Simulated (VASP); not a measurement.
## GeF: relaxation of cell and atoms with r2SCAN

Crystal: GeF.

```xyz
2
Lattice="0.0000 2.4937 2.4937 2.4937 0.0000 2.4937 2.4937 2.4937 0.0000" Properties=species:S:1:pos:R:3 pbc="T T T"
F     2.4937    2.4937    2.4937
Ge    0.0000    0.0000    0.0000
```

| Item | Value |
| --- | --- |
| Program | VASP 6.6.1 |
| Task | relaxation of cell and atoms |
| Functional | r2SCAN |
| Potentials or basis | VASP PAW PBE potentials, release 64 (F, Ge_d) |
| Cutoff | 660 eV |
| k mesh | 6 × 6 × 6 |
| Occupations | fermi-dirac, width 0.025 eV |
| Spin | no spin polarisation |
| Dipole correction | no |
| Further INCAR settings | ALGO = Normal; EDIFF = 1e-07; IBRION = 2; EDIFFG = -0.01; NSW = 60; ISIF = 3 |

| Quantity | Value |
| --- | --- |
| Relaxed volume | 16.38 Å³/atom |
| Relaxed cell | a = 3.591 Å, b = 3.591 Å, c = 3.591 Å, α = 60.00°, β = 60.00°, γ = 60.00° |
| Space group after relaxing (to 0.1 Å) | Fm-3m (No. 225) |
| Energy gained by relaxing | 10.9 meV/atom |
| Ionic steps | 3 |
| Pressure after relaxing | 0.0 GPa |
| Band gap on the k mesh | zero (an odd number of electrons rules out a gap without spin polarisation) |

The path:
```
step  energy change (eV)  largest force (eV/Å)  pressure (GPa)  volume (Å³)
   1              0.0000                0.0000            4.24        31.01
   2             -0.0218                0.0000           -0.28        32.89
   3             -0.0219                0.0000            0.00        32.75
```

Final structure:
```xyz
2
Lattice="0.0000 2.5395 2.5395 2.5395 0.0000 2.5395 2.5395 2.5395 0.0000" Properties=species:S:1:pos:R:3 pbc="T T T"
F     2.5395    2.5395    2.5395
Ge    0.0000    0.0000    0.0000
```

Levels at points of the mesh, in eV from the Fermi level:
```
           k point  band 7  band 8  band 9  band 10  band 11  band 12  band 13  band 14
(0.00, 0.00, 0.00)   -9.56   -6.25   -6.25    -6.25     4.69     4.69     4.69    10.10
(0.50, 0.00, 0.00)  -10.20   -6.24   -6.24    -3.56    -1.99     2.65     2.65     8.66
(0.50, 0.50, 0.00)   -8.04   -7.44   -6.85    -6.85     0.77     3.08     3.08     5.40
```

Wall time 2.9 min on 1 thread of Intel Xeon 8481C (shared host), peak memory 0.19 GiB.

Caveat: the k points lie up to 0.36 Å⁻¹ apart in the final cell, too coarse for converged energies and pressures of a metal; the PAW data sets were made with another functional, which shifts forces and pressure a little; an odd number of electrons without spin polarisation forces a metal; a magnetic or distorted state may lie lower.
